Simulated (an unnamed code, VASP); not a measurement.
## One calculation of LiF, two programs

Contents of POSCAR:

```
LiF
1.0
    0.0000000000      2.0343030395      2.0343030395
    2.0343030395      0.0000000000      2.0343030395
    2.0343030395      2.0343030395      0.0000000000
Li F
1 1
Direct
    0.5000000000      0.5000000000      0.5000000000
    0.0000000000      0.0000000000      0.0000000000
```

Contents of INCAR.step1:

```
PREC = Accurate
ENCUT = 520
EDIFF = 1E-5
ISMEAR = 0
SIGMA = 0.02
LREAL = False
LASPH = True
NELM = 60
ALGO = Normal
ISIF = 2
LWAVE = True
LCHARG = False
NBANDS = 12
GGA = PE
```

The input INCAR.step2:

```
PREC = Accurate
ENCUT = 520
EDIFF = 1E-6
ISMEAR = 0
SIGMA = 0.02
LREAL = False
LASPH = True
NELM = 60
ALGO = Normal
ISIF = 2
LWAVE = False
LCHARG = False
GGA = PE
LHFCALC = True
HFSCREEN = 0.2079
PRECFOCK = Normal
NBANDS = 12
ISTART = 1
```

File KPOINTS:

```
Automatic mesh
0
Gamma
  8 8 8
```

Input for the unnamed code:

```yaml
crystal:
  lattice:
    - [0.0, 2.0343030395, 2.0343030395]
    - [2.0343030395, 0.0, 2.0343030395]
    - [2.0343030395, 2.0343030395, 0.0]
  atoms:
    - { symbol: Li, position: [0.5, 0.5, 0.5] }
    - { symbol: F, position: [0.0, 0.0, 0.0] }
basis:
  ecutwfc: 420
kpoints:
  mp_grid: { grid: [8, 8, 8] }
  band_path:
    path:
      - [[0.0, 0.0, 0.0], [0.5, 0.0, 0.5], [0.625, 0.25, 0.625]]
      - [[0.375, 0.375, 0.75], [0.0, 0.0, 0.0], [0.5, 0.5, 0.5], [0.5, 0.25, 0.75], [0.5, 0.0, 0.5]]
    npoints: 4
hamiltonian:
  xc: hse06
scf:
  occupations: { method: gaussian, width: 0.02 }
output:
  forces: true
  stress: true
  eigenvalues: true
  populations: true
  dos: { projected: true, de: 0.02 }
  bader: false
  write_density: true
  write_potential: true
  elf: true
  volumetric_format: npy
```

Alike in both runs: task single point; functional HSE06; k mesh 8 × 8 × 8; occupations gaussian, width 0.02 eV; no spin polarisation.

|  | VASP | unnamed code |
| --- | --- | --- |
| version | VASP 6.6.1 | unnamed code |
| potentials or method | VASP PAW PBE potentials, release 64 (Li_sv, F) | scalar-relativistic, plane waves, PAW |
| plane-wave cutoff (eV) | 520 | 420 |
| valence electrons in the cell | 10 | 10 |

|  | VASP | unnamed code | unnamed code less VASP |
| --- | --- | --- | --- |
| gap on the k mesh at the Fermi level (eV) | 11.10 | 11.12 | +0.012 |
| least direct gap on the mesh (eV) | 11.10 | 11.12 | +0.012 |

The unnamed code's warnings: stress exchange threshold loose, stress scf threshold loose.

Noted on VASP's run: the cutoff is under 1.25 times that of the potentials, so the pressure is a little rough.

Time and hardware:

|  | unnamed code | VASP |
| --- | --- | --- |
| wall time | 96 s | not given |
| run on | 1 thread | 1 core |
| processor | Arm Neoverse V1 | Intel Xeon 8259CL |
| launch command | `dft run input.yaml --threads 1 --pin off --max-ram 2560MiB --backend cpu --events-out ev --progress --plain --runs-dir out` | `mpirun -np 1 vasp_std > vasp.out` |

Each time is that of a single run on a host shared with other jobs, which can slow it. A run may also have computed things that aren't shown. The unnamed code was a development build.
